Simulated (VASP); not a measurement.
Here is a VASP 6.6.1 calculation.

Contents of POSCAR:

```
Co3Ge2
1.0
    3.9024008337      0.0000000000      0.0000000000
   -1.9512004168      3.3795782577      0.0000000000
    0.0000000000      0.0000000000      4.8403203300
Co Ge
3 2
Direct
    0.6666666700      0.3333333300      0.2422697900
    0.6666666700      0.3333333300      0.7577302100
    0.0000000000      0.0000000000      0.5000000000
    0.0000000000      0.0000000000      0.0000000000
    0.3333333300      0.6666666700      0.5000000000
```

File INCAR.step1:

```
SYSTEM = Co3Ge2
ALGO = Normal
EDIFF = 1E-5
ENCUT = 660
GGA = PE
GGA_COMPAT = .FALSE.
ISMEAR = 0
ISPIN = 2
KPAR = 4
LASPH = .TRUE.
LCHARG = .FALSE.
LMAXMIX = 4
LREAL = .FALSE.
LWAVE = .TRUE.
MAGMOM = 1.47 1.47 0.65 0 0
NBANDS = 40
NELM = 200
PREC = Accurate
SIGMA = 0.1
```

The input INCAR.step2:

```
SYSTEM = Co3Ge2
ALGO = Normal
EDIFF = 1E-6
ENCUT = 660
GGA_COMPAT = .FALSE.
ISIF = 2
ISMEAR = 0
ISPIN = 2
ISTART = 1
KPAR = 4
LASPH = .TRUE.
LCHARG = .FALSE.
LMAXMIX = 4
LMIXTAU = .TRUE.
LORBIT = 11
LREAL = .FALSE.
LWAVE = .FALSE.
MAGMOM = 1.47 1.47 0.65 0 0
METAGGA = R2SCAN
NBANDS = 40
NELM = 200
PREC = Accurate
SIGMA = 0.1
```

The input KPOINTS:

```
k-points
0
G
  12 12 8
  0 0 0
```

Potentials or basis: VASP PAW PBE potentials, release 64 (Co, Ge_d).

Command:

```bash
$ cat potpaw_PBE.64/Co/POTCAR potpaw_PBE.64/Ge_d/POTCAR > POTCAR
$ cp INCAR.step1 INCAR
$ mpirun -np 4 vasp_std > vasp.out
$ cp INCAR.step2 INCAR
$ mpirun -np 4 vasp_std > vasp.out
```

Q: Estimate the net moment.

A: 2.90 μB per cell.

Q: Estimate the site moments.

A: Co +1.30, +0.56 (each value once); Ge -0.06, -0.07 μB.

Q: Estimate the pressure.

A: 0.0 GPa.

Stress tensor (GPa, compression positive):
```
 0.04  0.00  0.00
 0.00  0.04  0.00
 0.00  0.00 -0.09
```

Caveat: the PAW data sets were made with another functional, which shifts forces and pressure a little.

Timing: the r2SCAN single point behind this (5 atoms in its input) took 32 min of wall time on 4 MPI ranks of virtual AMD Turin. The host was shared with other jobs, which can slow a run.
